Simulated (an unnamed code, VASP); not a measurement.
# Sn2PdSe5 in VASP and in the unnamed code

File INCAR:

```
PREC = Accurate ; ENCUT = 500
EDIFF = 1E-7 ; ISMEAR = 0
SIGMA = 0.15 ; LREAL = F
LASPH = T ; NELM = 120
ALGO = Normal ; ISIF = 3
LWAVE = F ; LCHARG = F
GGA = PE ; IBRION = 2
NSW = 36 ; EDIFFG = -0.08
GGA_COMPAT = F ; NELMIN = 4
```

KPOINTS

```
Automatic mesh
0
Gamma
  2 2 2
```

The input POSCAR:

```
Sn2PdSe5
1.0
    7.0734040800      0.0000000000      0.0000000000
   -3.5367020400      6.1257476300      0.0000000000
    0.0000000000      0.0000000000      5.4615793200
Sn Pd Se
2 1 5
Direct
    0.3333333300      0.6666666700      0.5000000000
    0.6666666700      0.3333333300      0.5000000000
    0.0000000000      0.0000000000      0.5000000000
    0.5000000000      0.0000000000      0.5000000000
    0.0000000000      0.5000000000      0.5000000000
    0.5000000000      0.5000000000      0.5000000000
    0.3333333300      0.6666666700      0.0000000000
    0.6666666700      0.3333333300      0.0000000000
```

Input for the unnamed code:

```yaml
crystal:
  lattice:
    - [7.07340408, 0.0, 0.0]
    - [-3.53670204, 6.12574763, 0.0]
    - [0.0, 0.0, 5.46157932]
  atoms:
    - { symbol: Sn, position: [0.33333333, 0.66666667, 0.5] }
    - { symbol: Sn, position: [0.66666667, 0.33333333, 0.5] }
    - { symbol: Pd, position: [0.0, 0.0, 0.5] }
    - { symbol: Se, position: [0.5, 0.0, 0.5] }
    - { symbol: Se, position: [0.0, 0.5, 0.5] }
    - { symbol: Se, position: [0.5, 0.5, 0.5] }
    - { symbol: Se, position: [0.33333333, 0.66666667, 0.0] }
    - { symbol: Se, position: [0.66666667, 0.33333333, 0.0] }
basis:
  ecutwfc: 420
kpoints:
  mp_grid: { grid: [2, 2, 2] }
hamiltonian:
  xc: pbe
scf:
  occupations: { method: gaussian, width: 0.15 }
  lower_state_search: "off"
output:
  forces: true
  stress: true
  eigenvalues: true
relax:
  adjacent_minimum: "off"
  f_tol: 0.08
  max_steps: 16
  cell: { stress_tol: 0.8 }
```

Alike in both runs: task relaxation of cell and atoms; functional PBE; k mesh 2 × 2 × 2; occupations gaussian, width 0.15 eV; no spin polarisation.

|  | VASP | unnamed code |
| --- | --- | --- |
| version | VASP 6.6.1 | unnamed code |
| potentials or method | VASP PAW PBE potentials, release 64 (Sn_d, Pd, Se), cutoff 500 eV | scalar-relativistic, plane waves, PAW |
| valence electrons in the cell | 68 | 126 |

The unnamed code gave:

- gap on the k mesh at the Fermi level, each at its own relaxed structure (eV): none
- relaxed volume (Å³/atom): 46.98
- relaxed cell length with the largest relative difference (Å): 9.079

**Question.** Which values does VASP return?

**Answer.** gap on the k mesh at the Fermi level, each at its own relaxed structure (eV): none; relaxed volume (Å³/atom): 47.03; relaxed cell length with the largest relative difference (Å): 9.087.

A gap of «none» marks a metal or a gap that the smearing closes. VASP's potentials hold 68 valence electrons a cell and the unnamed code's 126, so a difference there can come from the potentials and not from the codes.

The k mesh is coarse, so the values compare programs but aren't converged. Noted on VASP's run: the volume moved by over 15 %.

How long it took:

- unnamed code: 75 s of wall time on 1 thread of an Arm Neoverse V2, started by `dft run input.yaml --threads 1 --pin off --max-ram 2560MiB --backend cpu --events-out ev --progress --plain --runs-dir out`.

Each run was timed once on a shared host, so it is rough. The unnamed code's time covers its whole relaxation, of 11 steps. The unnamed code was a development build.
